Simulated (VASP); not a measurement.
A run of VASP 6.6.1:

Contents of INCAR:

```
PREC = Accurate ; ENCUT = 520
EDIFF = 1E-6 ; ISMEAR = 1
SIGMA = 0.15 ; LREAL = Auto
LASPH = True ; NELM = 60
ALGO = Normal ; ISIF = 2
LWAVE = False ; LCHARG = True
GGA = PS ; LELF = True
LVHAR = True ; NBANDS = 108
```

File KPOINTS:

```
regular mesh
0
Gamma
  2 2 2
```

The input POSCAR:

```
La7Ge8
1.0
    9.2417360000      0.0000000000      0.0000000000
    2.3104340000     -6.9764050000      0.0000000000
    0.0000000000      0.0000000000     -6.8365330000
Ge La
8 7
Direct
    0.2054087589      0.1890465075      0.4408774155
    0.2984678170      0.8052747798      0.9465054875
    0.2984465110      0.8052145768      0.5549558526
    0.2054451774      0.1890622749      0.0606099612
    0.6994171496      0.1940658548      0.4390010258
    0.7977208994      0.8025821322      0.9465891556
    0.7976827613      0.8025070219      0.5549128484
    0.6993829234      0.1941339415      0.0623813269
    0.0186295877      0.9258850368      0.2506260118
    0.4787511871      0.0902211096      0.7507129710
    0.1082537319      0.5601231580      0.7507902032
    0.3835963289      0.4548258021      0.2507007572
    0.5233749201      0.9040977409      0.2506735505
    0.8867119425      0.4534075932      1.2508762848
    0.6146528773      0.5494506125      0.7505453422
```

Potentials or basis: VASP PAW PBE potentials, release 64 (Ge_d, La).

Launch:

```sh
$ cat potpaw_PBE.64/Ge_d/POTCAR potpaw_PBE.64/La/POTCAR > POTCAR
$ mpirun -np 1 vasp_std > vasp.out
```

Hardware: 1 thread of Intel(R) Xeon(R) Platinum 8259CL CPU @ 2.50GHz (Skylake/Cascade Lake), with other jobs on the host.

Question: How long does it take, and how much memory?

Answer: Wall time 35 min on 1 thread of Intel(R) Xeon(R) Platinum 8259CL CPU @ 2.50GHz (Skylake/Cascade Lake), on a shared host, peak memory 0.62 GiB. Counts: scf iterations 21, k points 8.
